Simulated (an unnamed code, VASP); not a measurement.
Mg2IN in VASP and in the unnamed code

```
Mg N I
1.0
     1.74979    1.01024    6.32515
    -1.74979    1.01024    6.32515
     0.00000   -2.02049    6.32515
Mg N I
2 1 1
Direct
  0.22282 0.22282 0.22282
  0.77719 0.77719 0.77719
  0.50000 0.50000 0.50000
  0.00000 0.00000 0.00000
```

Alike in both runs: task single point; functional PBE; k mesh 6 × 6 × 6; occupations gaussian, width 0.1 eV; no spin polarisation.

```csv
,VASP,unnamed code
version,VASP 6.6.1,unnamed code
potentials or method,"VASP PAW PBE potentials, release 64 (Mg, N, I)","scalar-relativistic, plane waves, PAW"
plane-wave cutoff (eV),520,420
valence electrons in the cell,16,42
```

```csv
,VASP,unnamed code,unnamed code less VASP
gap on the k mesh at the Fermi level (eV),1.36,1.42,+0.052
least direct gap on the mesh (eV),1.62,1.63,+0.013
pressure (GPa),3.3,3.5,+0.21
"traceless stress, the component that is largest in VASP (GPa)",1.06,1.15,+0.098
rms of the force components (eV/Å),0.675,0.657,-0.0176
```

Atom by atom the forces differ by 0.018 eV/Å (rms over components). VASP's potentials hold 16 valence electrons a cell and the unnamed code's 42, so a difference there can come from the potentials and not from the codes.

Neither program's run includes spin-orbit coupling.

Run times:

- unnamed code: 5.8 s of wall time on 1 thread (processor not recorded), started by `dft run input.yaml --threads 1 --pin off --max-ram 1331MiB --backend cpu --events-out ev --progress --plain --runs-dir out`.

Each run was timed once on a host shared with other jobs, which can slow it. A time includes anything else that the run computed. The unnamed code was a development build.
